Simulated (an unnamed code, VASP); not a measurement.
Two plane-wave programs on Sr2P

```
CELL_PARAMETERS angstrom
0.00000 5.00650 5.18096
2.90141 0.00000 5.18096
2.90141 5.00650 0.00000
ATOMIC_POSITIONS crystal
Sr 0.08300 0.41700 0.08300
Sr 0.41700 0.08300 0.41700
Sr 0.16700 0.83300 0.16700
Sr 0.83300 0.16700 0.83300
P 0.75000 0.75000 0.75000
P 0.50000 0.50000 0.50000
```

Alike in both runs: task relaxation of cell and atoms; functional PBE; k mesh 4 × 4 × 4; occupations gaussian, width 0.1 eV; no spin polarisation.

|  | VASP | unnamed code |
| --- | --- | --- |
| version | VASP 6.6.1 | unnamed code |
| potentials or method | VASP PAW PBE potentials, release 64 (Sr_sv, P), cutoff 600 eV | scalar-relativistic, plane waves, PAW |
| valence electrons in the cell | 50 | 50 |

```csv
,VASP,unnamed code,unnamed code less VASP
"gap on the k mesh at the Fermi level, each at its own relaxed structure (eV)",none,none,-
relaxed volume (Å³/atom),40.67,40.72,+0.045
relaxed length of the cell vector where the two differ most in proportion (Å),7.900,7.925,+0.0248
```

A gap of «none» marks a metal or a gap that the smearing closes.

Noted on VASP's run: the volume moved by over 15 %.

Run times:

- unnamed code: 134 s of wall time on 1 thread of an Arm Neoverse V1, started by `dft run input.yaml --threads 1 --pin off --max-ram 2560MiB --backend cpu --events-out ev --progress --plain --runs-dir out`.

Each run was timed once on a shared host, so it is rough. The unnamed code's time covers its whole relaxation, of 21 steps. The unnamed code was a development build.
